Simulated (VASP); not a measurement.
SnO2: single point with LDA

The system is SnO2.

```
Sn O
1.0
    -3.21339    3.38113    3.37261
     3.21339   -3.38113    3.37261
     3.15725    3.32722   -3.37261
Sn O
4 8
Direct
  0.00000 0.25000 0.75000
  0.00000 0.75000 0.25000
  0.50000 0.50000 0.50000
  0.50000 0.00000 0.00000
  0.19390 0.19390 0.50000
  0.69379 0.75158 0.94536
  0.19390 0.69389 0.00000
  0.30622 0.74843 0.55464
  0.69378 0.25157 0.44536
  0.30621 0.24842 0.05464
  0.80610 0.30611 0.00000
  0.80610 0.80610 0.50000
```

```
Program                : VASP 6.6.1
Task                   : single point
Functional             : LDA
Potentials or basis    : VASP PAW LDA potentials, release 64 (Sn_d, O)
Cutoff                 : 520 eV
k mesh                 : 6 × 6 × 6
Occupations            : gaussian, width 0.02 eV
Spin                   : no spin polarisation
Dipole correction      : no
Further INCAR settings : ALGO = Normal; EDIFF = 1e-06; NBANDS = 64
```

```yaml
Pressure: -1.3 GPa
Largest_force: 0.025 eV/Å
Band_gap_on_the_k_mesh: 1.07 eV
```

Forces on the atoms (eV/Å):
```
Sn   0.000  0.000  0.000
Sn   0.000  0.000  0.000
Sn   0.000  0.000  0.000
Sn   0.000  0.000  0.000
O    0.000  0.000  0.025
O    0.005  0.024  0.000
O    0.000  0.000  0.025
O   -0.005 -0.024  0.000
O    0.005  0.024  0.000
O   -0.005 -0.024  0.000
O    0.000  0.000 -0.025
O    0.000  0.000 -0.025
```

Stress tensor (GPa, compression positive):
```
-0.15  1.56  0.00
 1.56 -0.76  0.00
 0.00  0.00 -2.95
```

Levels at points of the mesh, in eV from the valence-band top:
| k point | band 49 | band 50 | band 51 | band 52 | band 53 | band 54 | band 55 | band 56 |
| --- | --- | --- | --- | --- | --- | --- | --- | --- |
| (0.00, 0.00, 0.00) | -0.83 | -0.81 | -0.79 | 0.00 | 1.07 | 4.58 | 4.60 | 5.92 |
| (0.50, 0.00, 0.00) | -0.78 | -0.72 | -0.66 | -0.65 | 4.21 | 4.24 | 6.16 | 6.23 |
| (0.00, 0.50, 0.00) | -0.84 | -0.84 | -0.53 | -0.53 | 4.37 | 4.37 | 5.94 | 5.94 |
| (0.50, 0.50, 0.00) | -0.89 | -0.89 | -0.49 | -0.49 | 4.37 | 4.37 | 5.97 | 5.97 |
| (0.00, 0.00, 0.50) | -0.91 | -0.91 | -0.56 | -0.56 | 4.36 | 4.36 | 5.96 | 5.96 |
| (0.50, 0.50, 0.50) | -1.31 | -1.24 | -0.95 | -0.89 | 4.61 | 4.64 | 5.93 | 5.93 |

Run time: 7.4 min on 1 thread of Intel(R) Xeon(R) 6975P-C (Granite Rapids) (shared host), peak memory 0.53 GiB.

Caveat: spin-orbit coupling is left out, which moves the levels of the heavy elements.
